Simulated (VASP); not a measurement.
# WSeS (v_r2.b) in VASP: single point with PBEsol+D4

Aim: the single point of WSeS (v_r2.b) with PBEsol+D4.

All numbers are computed with VASP 6.6.1; they aren't measurements. Logs are shortened: lines on timing, memory, paths and dates and some standing lists are left out, and cuts for length are marked.

**1. The cell of the first run**

The cell holds a slab with vacuum, 3 atoms: a = 3.157 Å, b = 3.157 Å, c = 24.520 Å, α = 90.00°, β = 90.00°, γ = 120.00°.

**2. Single point, PBEsol+D4**

Input file INCAR:

```
SYSTEM = WSeS
PREC = Accurate
ENCUT = 400
EDIFF = 1E-6
ISMEAR = 0
SIGMA = 0.04
LREAL = .False.
LASPH = .True.
NELM = 120
ALGO = Normal
ISIF = 2
LWAVE = .False.
LCHARG = .True.
LDIPOL = .True.
IDIPOL = 3
DIPOL = 0.5 0.5 0.634
GGA = PS
IVDW = 13
LELF = .True.
LVHAR = .True.
LVACPOTAV = .True.
NBANDS = 20
GGA_COMPAT = .False.
NELMDL = -8
```

Input file KPOINTS:

```
Automatic mesh
0
Gamma
  12 12 1
  0 0 0
```

Input file POSCAR:

```
WSeS
1.0
    3.1573229138      0.0000000000      0.0000000000
   -1.5786614569      2.7343218514      0.0000000000
    0.0000000000      0.0000000000     24.5200000000
S W Se
1 1 1
Direct
    0.6666666667      0.3333333333      0.5688972944
    0.3333333333      0.6666666667      0.6320470958
    0.6666666667      0.3333333333      0.7023295231
```

Potentials or basis: VASP PAW PBE potentials, release 64 (S, W_sv, Se).

Run with:

```console
> cat potpaw_PBE.64/S/POTCAR potpaw_PBE.64/W_sv/POTCAR potpaw_PBE.64/Se/POTCAR > POTCAR
> mpirun -np 1 vasp_std > vasp.out
```

OUTCAR:

```text
SYSTEM = WSeS
   PREC = Accurate
   ENCUT = 400
   EDIFF = 1E-6
   ISMEAR = 0
   LREAL = .False.
   LASPH = .True.
   NELM = 120
   ISIF = 2
   GGA = PS
   IVDW = 13
   NELMDL = -8

 ion  position               nearest neighbor table
   1  0.667  0.333  0.569-   2 2.39   2 2.39   2 2.39
   2  0.333  0.667  0.632-   1 2.39   1 2.39   1 2.39   3 2.51   3 2.51   3 2.51
   3  0.667  0.333  0.702-   2 2.51   2 2.51   2 2.51

  LATTYP: Found a hexagonal cell.
 ALAT       =     3.1573229138
 C/A-ratio  =     7.7660729262

  Lattice vectors:

 A1 = (   3.1573229138,   0.0000000000,   0.0000000000)
 A2 = (  -1.5786614569,   2.7343218514,   0.0000000000)
 A3 = (   0.0000000000,   0.0000000000,  24.5200000000)

Analysis of symmetry for initial positions (statically):
=====================================================================
 Subroutine PRICEL returns:
 Original cell was already a primitive cell.

 Routine SETGRP: Setting up the symmetry group for a
 hexagonal supercell.

 Subroutine GETGRP returns: Found  6 space group operations
 (whereof  6 operations were pure point group operations)
 out of a pool of 24 trial point group operations.

The static configuration has the point symmetry C_3v.

Analysis of symmetry for dynamics (positions and initial velocities):
=====================================================================
 Subroutine PRICEL returns:
 Original cell was already a primitive cell.

 Routine SETGRP: Setting up the symmetry group for a
 hexagonal supercell.

 Subroutine GETGRP returns: Found  6 space group operations
 (whereof  6 operations were pure point group operations)
 out of a pool of 24 trial point group operations.

The dynamic configuration has the point symmetry C_3v.

 Subroutine INISYM returns: Found  6 space group operations
 (whereof  6 operations are pure point group operations),
 and found     1 'primitive' translations

----------------------------------------------------------------------------------------

                                     Primitive cell

  volume of cell :     211.6845

  direct lattice vectors                    reciprocal lattice vectors
     3.157322914  0.000000000  0.000000000     0.316724018  0.182860697  0.000000000
    -1.578661457  2.734321851  0.000000000     0.000000000  0.365721394  0.000000000
     0.000000000  0.000000000 24.520000000     0.000000000  0.000000000  0.040783034

  length of vectors
     3.157322914  3.157322914 24.520000000     0.365721394  0.365721394  0.040783034

  position of ions in fractional coordinates (direct lattice)
[... 74 lines left out ...]
   NELM   =    120;   NELMIN=  2; NELMDL= -8     # of ELM steps
   EDIFF  = 0.1E-05   stopping-criterion for ELM
   LREAL  =      F    real-space projection
[... 7 lines left out ...]
   TEBEG  =    0.0;   TEEND  =   0.0 temperature during run
   PSTRESS=    0.0 pullay stress
   NELECT =      26.0000    total number of electrons
   NUPDOWN=      -1.0000    fix difference up-down
   EMIN   =  10.00;   EMAX   =-10.00  energy-range for DOS
   EFERMI =   0.00;   METHOD = LEGACY
   ISMEAR =     0;   SIGMA  =   0.04  broadening in eV -4-tet -1-fermi 0-gaus
   EFERMI_NEDOS =   21; number of points for ismear=-14 and -15
   IALGO  =     38    algorithm
   IMIX   =      4    mixing-type and parameters
     AMIX     =   0.40;   BMIX     =  1.00
     AMIX_MAG =   1.60;   BMIX_MAG =  1.00
  volume/ion in A,a.u.               =      70.56       476.17
  Fermi-wavevector in a.u.,A,eV,Ry     =   0.813772  1.537807  9.010123  0.662225
  Thomas-Fermi vector in A             =   1.923558
   LORBIT       =      0    0 simple, 1 ext, 2 COOP (PROOUT), +10 PAW based schemes
   GGA     = PS    functional components
   LHFCALC =     F    Hartree Fock is set to
   AEXX    =    0.0000 exact exchange contribution
   IVDW    =    13    specifies the selected vdW correction
   LEPSILON=     F    determine dielectric tensor
   LRPA    =     F    only Hartree local field effects (RPA)
 non-spin polarized calculation
 Gauss-broadening in eV      SIGMA  =   0.04
  energy-cutoff  :      400.00
  volume of cell :      211.68
 maximum number of plane-waves:      3870
 NGX is ok and might be reduce to    24
   NGX = 11   NGY = 11   NGZ = 79

 dipolmoment           0.000000      0.000000      0.000016 electrons x Angstroem

 number of electron      25.9999998 magnetization

 dipolmoment           0.000000      0.000000     -0.033034 electrons x Angstroem

 Free energy of the ion-electron system (eV)
  ---------------------------------------------------
  ext. energy  EPLUGINS =         0.00000000
  ---------------------------------------------------
  free energy    TOTEN  =       -24.18734747 eV

  energy without entropy =      -24.18734747  energy(sigma->0) =      -24.18734747

 E-fermi :  -1.9479     XC(G=0):  -3.3065

 val. band max:       -2.2697990432   @ k =   0.3333   0.3333   0.0000
 cond. band min:      -0.5170889427   @ k =   0.1667   0.1667   0.0000
 fundamental gap:      1.7527101005
 Fermi energy:        -1.9478531889

 k-point     1 :       0.0000    0.0000    0.0000
  band No.  band energies     occupation
      1     -76.0983      2.00000
      2     -40.4128      2.00000
      3     -40.1799      2.00000
      4     -40.1799      2.00000
      5     -17.3582      2.00000
      6     -15.7862      2.00000
[... 426 lines left out ...]
     19       4.7900      0.00000
     20       6.9137      0.00000

------------------------ aborting loop because EDIFF is reached ----------------------------------------

  DFT-D4 for vdW energy calculation

  Edisp (eV):   -0.56608

  FORCE on cell =-STRESS in cart. coord.  units (eV):
  Direction    XX          YY          ZZ          XY          YZ          ZX
  --------------------------------------------------------------------------------------
  -------------------------------------------------------------------------------------
  Total       1.08012     1.08012     0.16348     0.00000    -0.00000     0.00000
  in kB       8.17514     8.17514     1.23731     0.00000    -0.00000     0.00000
  external pressure =        5.86 kB  Pullay stress =        0.00 kB

 VOLUME and BASIS-vectors are now :
 -----------------------------------------------------------------------------
  energy-cutoff  :      400.00
  volume of cell :      211.68
      direct lattice vectors                 reciprocal lattice vectors
     3.157322914  0.000000000  0.000000000     0.316724018  0.182860697  0.000000000
    -1.578661457  2.734321851  0.000000000     0.000000000  0.365721394  0.000000000
     0.000000000  0.000000000 24.520000000     0.000000000  0.000000000  0.040783034

 POSITION                                       TOTAL-FORCE (eV/Angst)
 -----------------------------------------------------------------------------------
      1.57866      0.91144     13.94936        -0.000000      0.000000     -0.047673
     -0.00000      1.82288     15.49779         0.000000     -0.000000     -0.015979
      1.57866      0.91144     17.22112        -0.000000      0.000000      0.063652
 -----------------------------------------------------------------------------------
    total drift:                                0.000000      0.000000     -0.000298

  FREE ENERGIE OF THE ION-ELECTRON SYSTEM (eV)
  ---------------------------------------------------
  free  energy   TOTEN  =       -24.7534307725 eV

  energy  without entropy=      -24.7534307725  energy(sigma->0) =      -24.75343077

 vacuum level on the upper side and lower side of the slab         2.776         3.469
```

stdout:

```text
POSCAR found type information on POSCAR S W Se
 POSCAR found :  3 types and       3 ions
 scaLAPACK will be used
 -----------------------------------------------------------------------------
|                                                                             |
[... 23 lines left out ...]
|     field-free region was found. Please increase the size of  your cell     |
|     in the dimension of the dipole correction to obtain accurate            |
|     workfunction values.                                                    |
|                                                                             |
 -----------------------------------------------------------------------------
```

Wall time 3.7 min (1 thread of AMD EPYC 7R43 (Zen 3), shared host); peak memory 0.27 GiB.

Results:

```
Free energy                : -24.7534 eV
Largest force              : 0.064 eV/Å
Band gap on the k mesh     : 1.75 eV, indirect (least direct gap 2.06 eV)
Dispersion energy per atom : -0.189 eV
```

Forces on the atoms (eV/Å):
```
S    0.000  0.000 -0.048
W    0.000  0.000 -0.016
Se   0.000  0.000  0.064
```

Caveat: the PAW data sets were made with another functional, which shifts forces and pressure a little; spin-orbit coupling is left out, which moves the levels of the heavy elements.
